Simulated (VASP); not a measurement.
# GaO (Pm-3m) in VASP: single point with PBE

Aim: the single point of GaO with PBE.

Program: VASP 6.6.1. These are calculated values, not measurements. Logs are shortened: lines on timing, memory, paths and dates and some standing lists are left out, and cuts for length are marked.

## 1. The cell of the first run

The structure is cubic, space group Pm-3m (No. 221). The conventional cell has a = 2.834 Å, b = 2.834 Å, c = 2.834 Å, α = 90.00°, β = 90.00°, γ = 90.00°. Within 3.2 Å of Ga (site symmetry m-3m) lie 8 O at 2.45 Å and 6 Ga at 2.83 Å. O (site symmetry m-3m) has 8 Ga at 2.45 Å and 6 O at 2.83 Å within 3.2 Å.

The cell was generated, and may not be a known phase.

## 2. Single point, PBE

INCAR

```
  PREC = Accurate
  ENCUT = 600
  EDIFF = 1E-6
  ISMEAR = 0
  SIGMA = 0.1
  LREAL = F
  LASPH = T
  NELM = 120
  ALGO = Normal
  ISIF = 2
  LWAVE = F
  LCHARG = F
  GGA = PE
  NBANDS = 16
  GGA_COMPAT = F
```

KPOINTS

```
regular mesh
0
Gamma
  6 6 6
```

POSCAR

```
GaO
1.0
    2.8336194339      0.0000000000      0.0000000000
    0.0000000000      2.8336194339      0.0000000000
    0.0000000000      0.0000000000      2.8336194339
Ga O
1 1
Direct
    0.0000000000      0.0000000000      0.0000000000
    0.5000000000      0.5000000000      0.5000000000
```

Potentials or basis: VASP PAW PBE potentials, release 64 (Ga_d, O).

Launch:

```
> cat potpaw_PBE.64/Ga_d/POTCAR potpaw_PBE.64/O/POTCAR > POTCAR
> mpirun -np 1 vasp_std > vasp.out
```

OUTCAR:

```text
PREC = Accurate
   ENCUT = 600
   EDIFF = 1E-6
   ISMEAR = 0
   LREAL = F
   LASPH = T
   NELM = 120
   ISIF = 2
   GGA = PE

 ion  position               nearest neighbor table
   1  0.000  0.000  0.000-
   2  0.500  0.500  0.500-

  LATTYP: Found a simple cubic cell.
 ALAT       =     2.8336194339

  Lattice vectors:

 A1 = (   2.8336194339,   0.0000000000,   0.0000000000)
 A2 = (   0.0000000000,   2.8336194339,   0.0000000000)
 A3 = (   0.0000000000,   0.0000000000,   2.8336194339)

Analysis of symmetry for initial positions (statically):
=====================================================================
 Subroutine PRICEL returns:
 Original cell was already a primitive cell.

 Routine SETGRP: Setting up the symmetry group for a
 simple cubic supercell.

 Subroutine GETGRP returns: Found 48 space group operations
 (whereof 48 operations were pure point group operations)
 out of a pool of 48 trial point group operations.

The static configuration has the point symmetry O_h .

Analysis of symmetry for dynamics (positions and initial velocities):
=====================================================================
 Subroutine PRICEL returns:
 Original cell was already a primitive cell.

 Routine SETGRP: Setting up the symmetry group for a
 simple cubic supercell.

 Subroutine GETGRP returns: Found 48 space group operations
 (whereof 48 operations were pure point group operations)
 out of a pool of 48 trial point group operations.

The dynamic configuration has the point symmetry O_h .

 Subroutine INISYM returns: Found 48 space group operations
 (whereof 48 operations are pure point group operations),
 and found     1 'primitive' translations

----------------------------------------------------------------------------------------

                                     Primitive cell

  volume of cell :      22.7523

  direct lattice vectors                    reciprocal lattice vectors
     2.833619434  0.000000000  0.000000000     0.352905541  0.000000000  0.000000000
     0.000000000  2.833619434  0.000000000     0.000000000  0.352905541  0.000000000
     0.000000000  0.000000000  2.833619434     0.000000000  0.000000000  0.352905541

  length of vectors
     2.833619434  2.833619434  2.833619434     0.352905541  0.352905541  0.352905541

  position of ions in fractional coordinates (direct lattice)
     0.000000000  0.000000000  0.000000000
     0.500000000  0.500000000  0.500000000

  ion indices of the primitive-cell ions
   primitive index   ion index
                 1           1
                 2           2

----------------------------------------------------------------------------------------

 KPOINTS: regular mesh

Automatic generation of k-mesh.
 Grid dimensions read from file:
 generate k-points for:    6    6    6

 Generating k-lattice:

  Cartesian coordinates                     Fractional coordinates (reciprocal lattice)
     0.058817590  0.000000000  0.000000000     0.166666667  0.000000000  0.000000000
     0.000000000  0.058817590  0.000000000     0.000000000  0.166666667  0.000000000
     0.000000000  0.000000000  0.058817590     0.000000000  0.000000000  0.166666667

  Length of vectors
     0.058817590  0.058817590  0.058817590

  Shift w.r.t. Gamma in fractional coordinates (k-lattice)
     0.000000000  0.000000000  0.000000000

 Subroutine IBZKPT returns following result:
 ===========================================

 Found     20 irreducible k-points:

 Following reciprocal coordinates:
            Coordinates               Weight
  0.000000  0.000000  0.000000      1.000000
  0.166667  0.000000  0.000000      6.000000
  0.333333  0.000000  0.000000      6.000000
  0.500000  0.000000  0.000000      3.000000
  0.166667  0.166667  0.000000     12.000000
  0.333333  0.166667  0.000000     24.000000
[... 12 lines left out ...]
  0.500000  0.500000  0.333333      6.000000
  0.500000  0.500000  0.500000      1.000000
   k-points           NKPTS =     20   k-points in BZ     NKDIM =     20   number of bands    NBANDS=     16
   number of dos      NEDOS =    301   number of ions     NIONS =      2
   total plane-waves  NPLWV =  13824
   dimension x,y,z NGX =    24 NGY =   24 NGZ =   24
   dimension x,y,z NGXF=    48 NGYF=   48 NGZF=   48
   ions per type =               1   1
   NGX,Y,Z   is equivalent  to a cutoff of  14.08, 14.08, 14.08 a.u.
   NGXF,Y,Z  is equivalent  to a cutoff of  28.16, 28.16, 28.16 a.u.
 SYSTEM =  unknown system
   PREC   = accura    normal or accurate (medium, high low for compatibility)
   ISTART =      0    job   : 0-new  1-cont  2-samecut
   ICHARG =      2    charge: 1-file 2-atom 10-const
   ISPIN  =      1    spin polarized calculation?
   LNONCOLLINEAR =      F non collinear calculations
   LSORBIT =      F    spin-orbit coupling
   LASPH  =      T    aspherical Exc in radial PAW
   ENCUT  =  600.0 eV  44.10 Ry    6.64 a.u.   5.66  5.66  5.66*2*pi/ulx,y,z
   NELM   =    120;   NELMIN=  2; NELMDL= -5     # of ELM steps
   EDIFF  = 0.1E-05   stopping-criterion for ELM
   LREAL  =      F    real-space projection
   EDIFFG = 0.1E-04   stopping-criterion for IOM
   NSW    =      0    number of steps for IOM
   IBRION =     -1    ionic relax: 0-MD 1-quasi-New 2-CG
   NFREE  =      0    steps in history (QN), initial steepest desc. (CG)
   ISIF   =      2    stress and relaxation
   ISYM   =      2    0-nonsym 1-usesym 2-fastsym
   POTIM  = 0.5000    time-step for ionic-motion
   TEBEG  =    0.0;   TEEND  =   0.0 temperature during run
   PSTRESS=    0.0 pullay stress
   NELECT =      19.0000    total number of electrons
   NUPDOWN=      -1.0000    fix difference up-down
   EMIN   =  10.00;   EMAX   =-10.00  energy-range for DOS
   EFERMI =   0.00;   METHOD = LEGACY
   ISMEAR =     0;   SIGMA  =   0.10  broadening in eV -4-tet -1-fermi 0-gaus
   EFERMI_NEDOS =   21; number of points for ismear=-14 and -15
   IALGO  =     38    algorithm
   IMIX   =      4    mixing-type and parameters
     AMIX     =   0.40;   BMIX     =  1.00
     AMIX_MAG =   1.60;   BMIX_MAG =  1.00
  volume/ion in A,a.u.               =      11.38        76.77
  Fermi-wavevector in a.u.,A,eV,Ry     =   1.541645  2.913287 32.336568  2.376671
  Thomas-Fermi vector in A             =   2.647562
   LORBIT       =      0    0 simple, 1 ext, 2 COOP (PROOUT), +10 PAW based schemes
   GGA     = PE    functional components
   LHFCALC =     F    Hartree Fock is set to
   AEXX    =    0.0000 exact exchange contribution
   IVDW    =     0    specifies the selected vdW correction
   LEPSILON=     F    determine dielectric tensor
   LRPA    =     F    only Hartree local field effects (RPA)
 non-spin polarized calculation
 Gauss-broadening in eV      SIGMA  =   0.10
  energy-cutoff  :      600.00
  volume of cell :       22.75
 maximum number of plane-waves:       770
 NGX is ok and might be reduce to    24
   NGX = 11   NGY = 11   NGZ = 11

 number of electron      19.0000007 magnetization

 Free energy of the ion-electron system (eV)
  ---------------------------------------------------
  ext. energy  EPLUGINS =         0.00000000
  ---------------------------------------------------
  free energy    TOTEN  =        -8.64002215 eV

  energy without entropy =       -8.63354579  energy(sigma->0) =       -8.63678397

 E-fermi :   6.3515     XC(G=0): -12.0681

 val. band max:        6.2978003520   @ k =   0.3333   0.3333   0.0000
 cond. band min:       6.4395869111   @ k =   0.3333   0.3333   0.1667
 fundamental gap:      0.1417865591
 Fermi energy:         6.3515054171

 k-point     1 :       0.0000    0.0000    0.0000
  band No.  band energies     occupation
      1     -13.1418      2.00000
      2      -8.8463      2.00000
      3      -8.8463      2.00000
      4      -8.4533      2.00000
      5      -8.4533      2.00000
      6      -8.4533      2.00000
[... 8 lines left out ...]
     15      17.6200      0.00000
     16      31.0949      0.00000

 k-point     2 :       0.1667    0.0000    0.0000
  band No.  band energies     occupation
      1     -12.9243      2.00000
      2      -8.8386      2.00000
      3      -8.7837      2.00000
      4      -8.4865      2.00000
      5      -8.4865      2.00000
      6      -8.4506      2.00000
[... 8 lines left out ...]
     15      20.6945      0.00000
     16      28.2256      0.00000

 k-point     3 :       0.3333    0.0000    0.0000
  band No.  band energies     occupation
      1     -12.4315      2.00000
      2      -8.8233      2.00000
      3      -8.6703      2.00000
      4      -8.5518      2.00000
      5      -8.5518      2.00000
      6      -8.4453      2.00000
[... 8 lines left out ...]
     15      23.8398      0.00000
     16      24.8816      0.00000

 k-point     4 :       0.5000    0.0000    0.0000
  band No.  band energies     occupation
      1     -12.1457      2.00000
      2      -8.8156      2.00000
      3      -8.6247      2.00000
      4      -8.5839      2.00000
      5      -8.5839      2.00000
      6      -8.4427      2.00000
[... 8 lines left out ...]
     15      20.6106      0.00000
     16      27.6839      0.00000

 k-point     5 :       0.1667    0.1667    0.0000
  band No.  band energies     occupation
      1     -12.7282      2.00000
      2      -8.8056      2.00000
      3      -8.7420      2.00000
      4      -8.5051      2.00000
      5      -8.4878      2.00000
      6      -8.4764      2.00000
[... 8 lines left out ...]
     15      22.6234      0.00000
     16      25.6526      0.00000

 k-point     6 :       0.3333    0.1667    0.0000
  band No.  band energies     occupation
      1     -12.2941      2.00000
      2      -8.7818      2.00000
      3      -8.6261      2.00000
      4      -8.5444      2.00000
      5      -8.5272      2.00000
      6      -8.4728      2.00000
[... 8 lines left out ...]
     15      23.4556      0.00000
     16      26.5679      0.00000

 k-point     7 :       0.5000    0.1667    0.0000
  band No.  band energies     occupation
      1     -12.0503      2.00000
      2      -8.7723      2.00000
      3      -8.5745      2.00000
      4      -8.5703      2.00000
      5      -8.5303      2.00000
      6      -8.4688      2.00000
[... 8 lines left out ...]
     15      23.2038      0.00000
     16      26.6483      0.00000

 k-point     8 :       0.3333    0.3333    0.0000
  band No.  band energies     occupation
      1     -12.0072      2.00000
      2      -8.7352      2.00000
      3      -8.5339      2.00000
      4      -8.5229      2.00000
      5      -8.5003      2.00000
      6      -8.4494      2.00000
[... 8 lines left out ...]
     15      23.9629      0.00000
     16      25.3662      0.00000

 k-point     9 :       0.5000    0.3333    0.0000
  band No.  band energies     occupation
      1     -11.8581      2.00000
      2      -8.7186      2.00000
      3      -8.5557      2.00000
      4      -8.5206      2.00000
      5      -8.4328      2.00000
      6      -8.3872      2.00000
[... 8 lines left out ...]
     15      25.1285      0.00000
     16      25.4755      0.00000
[... 96 lines left out ...]
 k-point    15 :       0.5000    0.3333    0.1667
  band No.  band energies     occupation
      1     -11.7157      2.00000
      2      -8.6354      2.00000
      3      -8.6325      2.00000
      4      -8.5737      2.00000
      5      -8.4251      2.00000
      6      -8.3970      2.00000
[... 8 lines left out ...]
     15      22.8168      0.00000
     16      24.3121      0.00000

 k-point    16 :       0.5000    0.5000    0.1667
  band No.  band energies     occupation
      1     -11.6000      2.00000
      2      -8.6135      2.00000
      3      -8.6062      2.00000
      4      -8.6062      2.00000
      5      -8.3837      2.00000
      6      -8.3565      2.00000
[... 8 lines left out ...]
     15      23.1659      0.00000
     16      23.1659      0.00000

 k-point    17 :       0.3333    0.3333    0.3333
  band No.  band energies     occupation
      1     -11.5662      2.00000
      2      -8.6775      2.00000
      3      -8.6775      2.00000
      4      -8.4828      2.00000
      5      -8.4828      2.00000
      6      -8.4430      2.00000
[... 8 lines left out ...]
     15      22.0015      0.00000
     16      22.0015      0.00000

 k-point    18 :       0.5000    0.3333    0.3333
  band No.  band energies     occupation
      1     -11.4011      2.00000
      2      -8.7243      2.00000
      3      -8.6735      2.00000
      4      -8.5004      2.00000
      5      -8.4794      2.00000
      6      -8.4015      2.00000
[... 8 lines left out ...]
     15      21.6748      0.00000
     16      22.6641      0.00000

 k-point    19 :       0.5000    0.5000    0.3333
  band No.  band energies     occupation
      1     -11.2241      2.00000
      2      -8.7201      2.00000
      3      -8.7201      2.00000
      4      -8.6176      2.00000
      5      -8.4392      2.00000
      6      -8.3533      2.00000
[... 8 lines left out ...]
     15      22.2543      0.00000
     16      22.2543      0.00000

 k-point    20 :       0.5000    0.5000    0.5000
  band No.  band energies     occupation
      1     -10.9955      2.00000
      2      -8.7743      2.00000
      3      -8.7743      2.00000
      4      -8.7743      2.00000
      5      -8.3517      2.00000
      6      -8.3517      2.00000
[... 8 lines left out ...]
     15      22.0433      0.00000
     16      22.0433      0.00000

------------------------ aborting loop because EDIFF is reached ----------------------------------------

  FORCE on cell =-STRESS in cart. coord.  units (eV):
  Direction    XX          YY          ZZ          XY          YZ          ZX
  --------------------------------------------------------------------------------------
  -------------------------------------------------------------------------------------
  Total        0.0137856      0.0137856      0.0137856     -0.0000000      0.0000000     -0.0000000
  in kB        0.9707593      0.9707593      0.9707593     -0.0000000      0.0000000     -0.0000000
  external PRESSURE =       0.9707593 kB  Pullay stress =       0.0000000 kB

 VOLUME and BASIS-vectors are now :
 -----------------------------------------------------------------------------
  energy-cutoff  :      600.00
  volume of cell :       22.75
      direct lattice vectors                 reciprocal lattice vectors
     2.833619434  0.000000000  0.000000000     0.352905541  0.000000000  0.000000000
     0.000000000  2.833619434  0.000000000     0.000000000  0.352905541  0.000000000
     0.000000000  0.000000000  2.833619434     0.000000000  0.000000000  0.352905541

 POSITION                                       TOTAL-FORCE (eV/Angst)
 -----------------------------------------------------------------------------------
      0.00000      0.00000      0.00000         0.000000      0.000000      0.000000
      1.41681      1.41681      1.41681         0.000000      0.000000      0.000000
 -----------------------------------------------------------------------------------
    total drift:                                0.000000      0.000000     -0.000000

  FREE ENERGIE OF THE ION-ELECTRON SYSTEM (eV)
  ---------------------------------------------------
  free  energy   TOTEN  =        -8.6400221454 eV

  energy  without entropy=       -8.6335457871  energy(sigma->0) =       -8.63678397
```

Run time: 9 s. Hardware: 1 thread of Intel Xeon 8481C, shared host; peak memory 0.14 GiB.

What came out:

```
Free energy            : -8.6400 eV
Pressure               : 0.1 GPa
Band gap on the k mesh : zero (an odd number of electrons rules out a gap without spin polarisation)
```

Levels at points of the mesh, in eV from the Fermi level:
| k point | band 6 | band 7 | band 8 | band 9 | band 10 | band 11 | band 12 | band 13 | band 14 | band 15 |
| --- | --- | --- | --- | --- | --- | --- | --- | --- | --- | --- |
| (0.00, 0.00, 0.00) | -14.80 | -5.38 | -2.98 | -2.98 | -2.98 | 9.92 | 9.92 | 11.27 | 11.27 | 11.27 |
| (0.50, 0.00, 0.00) | -14.79 | -8.91 | -2.21 | -2.21 | 0.97 | 1.90 | 10.10 | 10.10 | 13.99 | 14.26 |
| (0.50, 0.50, 0.00) | -14.64 | -6.27 | -6.27 | -2.69 | -2.00 | 5.62 | 5.62 | 11.28 | 13.49 | 18.10 |
| (0.50, 0.50, 0.50) | -14.70 | -4.15 | -4.15 | -4.15 | 1.66 | 1.66 | 1.66 | 1.98 | 15.69 | 15.69 |

Caveat: the k points lie up to 0.37 Å⁻¹ apart, too coarse for converged energies and pressures of a metal; an odd number of electrons without spin polarisation forces a metal; a magnetic or distorted state may lie lower.

The gap in the log of VASP goes by the Fermi energy; the results here count the filled bands.